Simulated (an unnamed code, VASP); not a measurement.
YN in VASP and in the unnamed code

```xyz
4
Lattice="3.4340 0.0000 0.0000 0.0000 3.4340 0.0000 0.0000 0.0000 4.8565" Properties=species:S:1:pos:R:3 pbc="T T T"
Y     0.0000    0.0000    0.0000
Y     1.7170    1.7170    2.4282
N     1.7170    1.7170    0.0000
N     0.0000    0.0000    2.4282
```

Alike in both runs: task single point; functional PBEsol; k mesh 6 × 6 × 4; occupations gaussian, width 0.1 eV; no spin polarisation.

|  | VASP | unnamed code |
| --- | --- | --- |
| version | VASP 6.6.1 | unnamed code |
| potentials or method | VASP PAW PBE potentials, release 64 (Y_sv, N) | scalar-relativistic, plane waves, PAW |
| plane-wave cutoff (eV) | 600 | 420 |
| valence electrons in the cell | 32 | 32 |

|  | VASP | unnamed code | unnamed code less VASP |
| --- | --- | --- | --- |
| gap on the k mesh at the Fermi level (eV) | 0.07 | 0.07 | +0.001 |
| least direct gap on the mesh (eV) | 0.07 | 0.07 | +0.001 |

VASP's potentials were made for PBE, not for PBEsol, and the unnamed code warns of the same on its side.

How long it took:

|  | VASP | unnamed code |
| --- | --- | --- |
| wall time | not given | 0.67 s |
| run on | 1 core | 2 threads |
| processor | Intel Xeon 8259CL | AMD EPYC 7R13 (Zen 3) |
| launch command | `mpirun -np 1 vasp_std > vasp.out` | `dft run input.yaml --threads 2 --pin off --max-ram 22528MiB --backend cpu --events-out ev --progress --plain --runs-dir out` |

Each time is that of a single run on a shared host, so it is rough. A time includes anything else that the run computed. The unnamed code was a development build. These times show the scale of the cost.
